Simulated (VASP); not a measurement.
# In2CuO4 (I4/mmm) in VASP: a series of runs

Runs on In2CuO4. Level: PBE. Tasks: single point.

Everything below comes from runs of VASP 6.6.1. Logs are shortened: lines on timing, memory, paths and dates and some standing lists are left out, and cuts for length are marked.

## (1) The cell of the first run

It takes space group I4/mmm (No. 139, tetragonal). Conventional cell: a = 3.838 Å, b = 3.838 Å, c = 11.368 Å, α = 90.00°, β = 90.00°, γ = 90.00°. In (site symmetry 4mm) has 8 O at 2.21 to 2.60 Å within 2.9 Å. Within 2.5 Å of Cu (site symmetry 4/mmm) lie 4 O at 1.92 Å. Within 2.6 Å of O (site symmetry mmm) lie 2 Cu at 1.92 Å and 4 In at 2.60 Å. O (site symmetry -4m2) has 4 In at 2.21 Å and 6 O at 2.71 to 2.84 Å within 2.9 Å.

## (2) Single point, PBE, collinear spin

Contents of INCAR:

```
SYSTEM = In2CuO4
  ALGO = Normal
  EDIFF = 1E-6
  ENCUT = 520
  GGA = PE
  ISIF = 2
  ISMEAR = 0
  ISPIN = 2
  LASPH = .True.
  LCHARG = .True.
  LELF = .True.
  LMAXMIX = 4
  LORBIT = 11
  LREAL = .False.
  LVHAR = .True.
  LWAVE = .False.
  MAGMOM = 0 0 1 0 0 0 0
  NBANDS = 44
  NELM = 150
  PREC = Accurate
  SIGMA = 0.1
```

Contents of KPOINTS:

```
k-points
0
Gamma
  6 6 6
  0 0 0
```

Contents of POSCAR:

```
In2CuO4
1.0
   -1.9189183217      1.9189183217      5.6840246121
    1.9189183217     -1.9189183217      5.6840246121
    1.9189183217      1.9189183217     -5.6840246121
In Cu O
2 1 4
Direct
    0.3461882891      0.3461882891      0.0000000000
    0.6538117109      0.6538117109      0.0000000000
    0.0000000000      0.0000000000      0.0000000000
    0.5000000000      0.0000000000      0.5000000000
    0.0000000000      0.5000000000      0.5000000000
    0.7500000000      0.2500000000      0.5000000000
    0.2500000000      0.7500000000      0.5000000000
```

Potentials or basis: VASP PAW PBE potentials, release 64 (In_d, Cu, O).

On the command line:

```console
$ cat potpaw_PBE.64/In_d/POTCAR potpaw_PBE.64/Cu/POTCAR potpaw_PBE.64/O/POTCAR > POTCAR
$ mpirun -np 1 vasp_std > vasp.out
```

OUTCAR:

```text
SYSTEM = In2CuO4
   EDIFF = 1E-6
   ENCUT = 520
   GGA = PE
   ISIF = 2
   ISMEAR = 0
   ISPIN = 2
   LASPH = .True.
   LORBIT = 11
   LREAL = .False.
   NELM = 150
   PREC = Accurate

 ion  position               nearest neighbor table
   1  0.346  0.346  0.000-   6 2.21   7 2.21   7 2.21   6 2.21   4 2.60   5 2.60   5 2.60   4 2.60
                             3 3.23   3 3.23   3 3.23   3 3.23   2 3.49   2 3.49   2 3.49   2 3.49
   2  0.654  0.654  0.000-   7 2.21   6 2.21   6 2.21   7 2.21   4 2.60   5 2.60   4 2.60   5 2.60
                             3 3.23   3 3.23   3 3.23   3 3.23   1 3.49   1 3.49   1 3.49   1 3.49
   3  0.000  0.000  0.000-   4 1.92   5 1.92   5 1.92   4 1.92   2 3.23   2 3.23   2 3.23   1 3.23
                             2 3.23   1 3.23   1 3.23   1 3.23
   4  0.500  0.000  0.500-   3 1.92   3 1.92   2 2.60   2 2.60   1 2.60   1 2.60
   5  0.000  0.500  0.500-   3 1.92   3 1.92   2 2.60   2 2.60   1 2.60   1 2.60
   6  0.750  0.250  0.500-   1 2.21   2 2.21   1 2.21   2 2.21
   7  0.250  0.750  0.500-   1 2.21   2 2.21   1 2.21   2 2.21

  LATTYP: Found a body centered tetragonal cell.
 ALAT       =     3.8378366434
 C/A-ratio  =     2.9620982550

  Lattice vectors:

 A1 = (  -1.9189183217,   1.9189183217,   5.6840246121)
 A2 = (   1.9189183217,  -1.9189183217,   5.6840246121)
 A3 = (   1.9189183217,   1.9189183217,  -5.6840246121)

Analysis of symmetry for initial positions (statically):
=====================================================================
 Subroutine PRICEL returns:
 Original cell was already a primitive cell.

 Routine SETGRP: Setting up the symmetry group for a
 body centered tetragonal supercell.

 Subroutine GETGRP returns: Found 16 space group operations
 (whereof 16 operations were pure point group operations)
 out of a pool of 16 trial point group operations.

The static configuration has the point symmetry D_4h.

Analysis of symmetry for dynamics (positions and initial velocities):
=====================================================================
 Subroutine PRICEL returns:
 Original cell was already a primitive cell.

 Routine SETGRP: Setting up the symmetry group for a
 body centered tetragonal supercell.

 Subroutine GETGRP returns: Found 16 space group operations
 (whereof 16 operations were pure point group operations)
 out of a pool of 16 trial point group operations.

The dynamic configuration has the point symmetry D_4h.

Analysis of structural, dynamic, and magnetic symmetry:
=====================================================================
 Subroutine PRICEL returns:
 Original cell was already a primitive cell.

 Routine SETGRP: Setting up the symmetry group for a
[... 159 lines left out ...]
  ---------------------------------------------------
  free energy    TOTEN  =       -36.00457135 eV

  energy without entropy =      -35.99706922  energy(sigma->0) =      -36.00082029

 E-fermi :   6.7174     XC(G=0): -11.4805

 val. band max:        6.7092168037   @ k =  -0.1667  -0.1667   0.1667
 cond. band min:       6.8545117651   @ k =  -0.3333   0.3333   0.1667
 fundamental gap:      0.1452949614
 Fermi energy:         6.7173781925

 spin component 1

 k-point     1 :       0.0000    0.0000    0.0000
  band No.  band energies     occupation
      1     -12.3069      1.00000
      2     -11.4634      1.00000
      3     -10.7117      1.00000
      4     -10.7112      1.00000
      5      -7.1828      1.00000
      6      -7.1828      1.00000
[... 1069 lines left out ...]
     41      18.1706      0.00000
     42      19.7151      0.00000

 [... further k-points ...]

 spin component 2

 k-point     1 :       0.0000    0.0000    0.0000
  band No.  band energies     occupation
      1     -12.2798      1.00000
      2     -11.4497      1.00000
      3     -10.7118      1.00000
      4     -10.6635      1.00000
      5      -7.1831      1.00000
      6      -7.1831      1.00000
[... 1069 lines left out ...]
     41      18.1699      0.00000
     42      19.7222      0.00000

 [... further k-points ...]

 [bands above 42 left out]

------------------------ aborting loop because EDIFF is reached ----------------------------------------

  FORCE on cell =-STRESS in cart. coord.  units (eV):
  Direction    XX          YY          ZZ          XY          YZ          ZX
  --------------------------------------------------------------------------------------
  -------------------------------------------------------------------------------------
  Total        0.3556173      0.3556173     -0.0036048      0.0000000     -0.0000000      0.0000000
  in kB        6.8055710      6.8055710     -0.0689856      0.0000000     -0.0000000      0.0000000
  external PRESSURE =       4.5140521 kB  Pullay stress =       0.0000000 kB

 VOLUME and BASIS-vectors are now :
 -----------------------------------------------------------------------------
  energy-cutoff  :      520.00
  volume of cell :       83.72
      direct lattice vectors                 reciprocal lattice vectors
    -1.918918322  1.918918322  5.684024612     0.000000000  0.260563461  0.087965840
     1.918918322 -1.918918322  5.684024612     0.260563461  0.000000000  0.087965840
     1.918918322  1.918918322 -5.684024612     0.260563461  0.260563461  0.000000000

 POSITION                                       TOTAL-FORCE (eV/Angst)
 -----------------------------------------------------------------------------------
      0.00000      0.00000      3.93549        -0.000000     -0.000000      0.025027
      0.00000      0.00000      7.43256         0.000000      0.000000     -0.025027
      0.00000      0.00000      0.00000         0.000000      0.000000     -0.000000
      0.00000      1.91892      0.00000         0.000000      0.000000     -0.000000
      1.91892      0.00000      0.00000         0.000000      0.000000     -0.000000
     -0.00000      1.91892      2.84201         0.000000      0.000000     -0.000000
      1.91892     -0.00000      2.84201         0.000000      0.000000     -0.000000
 -----------------------------------------------------------------------------------
    total drift:                                0.000000     -0.000000      0.000000

  FREE ENERGIE OF THE ION-ELECTRON SYSTEM (eV)
  ---------------------------------------------------
  free  energy   TOTEN  =       -36.0045713495 eV

  energy  without entropy=      -35.9970692224  energy(sigma->0) =      -36.00082029

 total charge

# of ion       s       p       d       tot
------------------------------------------
    1        0.623   0.537  10.007  11.167
    2        0.623   0.537  10.007  11.167
    3        0.395   0.411   9.142   9.948
    4        1.576   3.373   0.000   4.949
    5        1.576   3.373   0.000   4.949
    6        1.573   3.429   0.000   5.003
    7        1.573   3.429   0.000   5.003
--------------------------------------------------
tot          7.940  15.091  29.156  52.187

 magnetization (x)

# of ion       s       p       d       tot
------------------------------------------
    1       -0.000  -0.000  -0.000  -0.001
    2       -0.000  -0.000  -0.000  -0.001
    3        0.002   0.004   0.084   0.089
    4        0.002   0.022   0.000   0.024
    5        0.002   0.022   0.000   0.024
    6       -0.000  -0.000   0.000  -0.000
    7       -0.000  -0.000   0.000  -0.000
--------------------------------------------------
tot          0.005   0.047   0.083   0.135
```

It took 9.8 min on 1 thread of Intel Xeon 8481C, shared host; peak memory 0.51 GiB.

Results:

```yaml
Free_energy: -36.0046 eV
Pressure: 0.5 GPa
Largest_force: 0.025 eV/Å
Net_moment: 0.14 μB per cell
Site_moments: In -0.00; Cu +0.09; O +0.02, -0.00 (each value once) μB
Valence_electrons_inside_the_program's_atomic_spheres: In 11.17; Cu 9.95; O 4.95, 5.00 (each value once)
```

Forces in eV/Å, atoms in the order of the input:
```
In   0.000  0.000  0.025
In   0.000  0.000 -0.025
Cu   0.000  0.000  0.000
O    0.000  0.000  0.000
O    0.000  0.000  0.000
O    0.000  0.000  0.000
O    0.000  0.000  0.000
```

Stress tensor (GPa, compression positive):
```
 0.68  0.00  0.00
 0.00  0.68  0.00
 0.00  0.00 -0.01
```

Levels at points of the mesh, in eV from the Fermi level:
Spin up:
| k point | band 28 | band 29 | band 30 | band 31 | band 32 | band 33 | band 34 | band 35 |
| --- | --- | --- | --- | --- | --- | --- | --- | --- |
| (0.00, 0.00, 0.00) | -2.04 | -1.52 | -1.21 | -1.21 | -0.59 | 3.95 | 4.67 | 5.96 |
| (0.50, 0.00, 0.00) | -1.68 | -1.11 | -1.04 | -0.68 | 3.14 | 3.38 | 5.34 | 5.67 |
| (0.50, 0.50, 0.00) | -0.79 | -0.78 | -0.62 | 1.80 | 1.92 | 4.13 | 4.98 | 5.57 |
| (0.50, 0.50, 0.50) | -1.86 | -1.43 | -1.43 | -0.95 | 1.82 | 2.01 | 4.18 | 6.93 |
Spin down:
```csv
k point,band 28,band 29,band 30,band 31,band 32,band 33,band 34,band 35
"(0.00, 0.00, 0.00)",-1.91,-1.52,-1.20,-1.20,-0.57,3.95,4.68,5.97
"(0.50, 0.00, 0.00)",-1.67,-1.07,-0.99,-0.51,3.15,3.38,5.34,5.71
"(0.50, 0.50, 0.00)",-0.79,-0.78,-0.59,1.80,2.11,4.14,4.98,5.57
"(0.50, 0.50, 0.50)",-1.81,-1.43,-1.43,-0.94,1.83,2.02,4.19,6.93
```

Caveat: spin-orbit coupling is left out, which moves the levels of the heavy elements; semilocal functionals often make such compounds metallic where correlation or magnetic order opens a gap, which also shifts bond lengths. With open d or f shells a metallic result of PBE can be an artefact of self-interaction; +U or a hybrid may open a gap.

## (3) Single point, PBE, collinear spin

This run uses another cell than the first one, of 13.51 Å³/atom.

Contents of INCAR:

```
SYSTEM = In2CuO4
PREC = Accurate ; ENCUT = 520
EDIFF = 1E-6 ; ISMEAR = 0
SIGMA = 0.1 ; LREAL = .False.
LASPH = .True. ; NELM = 150
ALGO = Normal ; ISIF = 2
LWAVE = .False. ; LCHARG = .False.
ISPIN = 2 ; MAGMOM = 0 0 1 0 0 0 0
LORBIT = 11 ; LMAXMIX = 4
GGA = PE ; NBANDS = 44
```

Contents of KPOINTS:

```
regular mesh
0
Gamma
  6 6 6
  0 0 0
```

Contents of POSCAR:

```
In2CuO4
1.0
   -1.9785000100      1.9785000100      6.0399999600
    1.9785000100     -1.9785000100      6.0399999600
    1.9785000100      1.9785000100     -6.0399999600
In Cu O
2 1 4
Direct
    0.3529000000      0.3529000000      0.0000000000
    0.6471000000      0.6471000000      0.0000000000
    0.0000000000      0.0000000000      0.0000000000
    0.5000000000      0.0000000000      0.5000000000
    0.0000000000      0.5000000000      0.5000000000
    0.7500000000      0.2500000000      0.5000000000
    0.2500000000      0.7500000000      0.5000000000
```

Potentials or basis: VASP PAW PBE potentials, release 64 (In_d, Cu, O).

On the command line:

```console
$ cat potpaw_PBE.64/In_d/POTCAR potpaw_PBE.64/Cu/POTCAR potpaw_PBE.64/O/POTCAR > POTCAR
$ mpirun -np 1 vasp_std > vasp.out
```

Wall time 17 min (1 thread of Intel Xeon 8481C, shared host); peak memory 0.56 GiB.

Results (log left out):

| Property | Result |
| --- | --- |
| Free energy | -35.3429 eV |
| Pressure | -14.0 GPa |
| Largest force | 1.678 eV/Å |
| Net moment | -0.15 μB per cell |
| Site moments | In +0.00; Cu -0.10; O -0.03, +0.00 (each value once) μB |
| Valence electrons inside the program's atomic spheres | In 11.02; Cu 9.83; O 4.90, 4.91 (each value once) |

Forces in eV/Å, atoms in the order of the input:
```
In   0.000  0.000 -1.678
In   0.000  0.000  1.678
Cu   0.000  0.000  0.000
O    0.000  0.000  0.000
O    0.000  0.000  0.000
O    0.000  0.000  0.000
O    0.000  0.000  0.000
```

Stress tensor (GPa, compression positive):
```
-13.60   0.00   0.00
  0.00 -13.60   0.00
  0.00   0.00 -14.68
```

Levels at points of the mesh, in eV from the Fermi level:
Spin up:
| k point | band 29 | band 30 | band 31 | band 32 | band 33 | band 34 |
| --- | --- | --- | --- | --- | --- | --- |
| (0.00, 0.00, 0.00) | -0.95 | -0.89 | -0.46 | -0.46 | 3.70 | 4.74 |
| (0.50, 0.00, 0.00) | -0.89 | -0.81 | -0.44 | 2.69 | 2.91 | 5.35 |
| (0.50, 0.50, 0.00) | -0.07 | -0.07 | 1.55 | 1.92 | 3.53 | 5.14 |
| (0.50, 0.50, 0.50) | -0.60 | -0.55 | -0.55 | 1.49 | 1.67 | 4.32 |
Spin down:
```csv
k point,band 29,band 30,band 31,band 32,band 33,band 34
"(0.00, 0.00, 0.00)",-0.95,-0.92,-0.47,-0.47,3.69,4.74
"(0.50, 0.00, 0.00)",-0.93,-0.86,-0.61,2.67,2.91,5.31
"(0.50, 0.50, 0.00)",-0.07,-0.07,1.56,1.72,3.52,5.13
"(0.50, 0.50, 0.50)",-0.60,-0.55,-0.55,1.49,1.66,4.31
```

Caveat: the cell stands under tension; spin-orbit coupling is left out, which moves the levels of the heavy elements; semilocal functionals often make such compounds metallic where correlation or magnetic order opens a gap, which also shifts bond lengths; forces of over 1 eV/Å act on the atoms, so gaps and moduli don't describe the material at rest. With open d or f shells a metallic result of PBE can be an artefact of self-interaction; +U or a hybrid may open a gap.
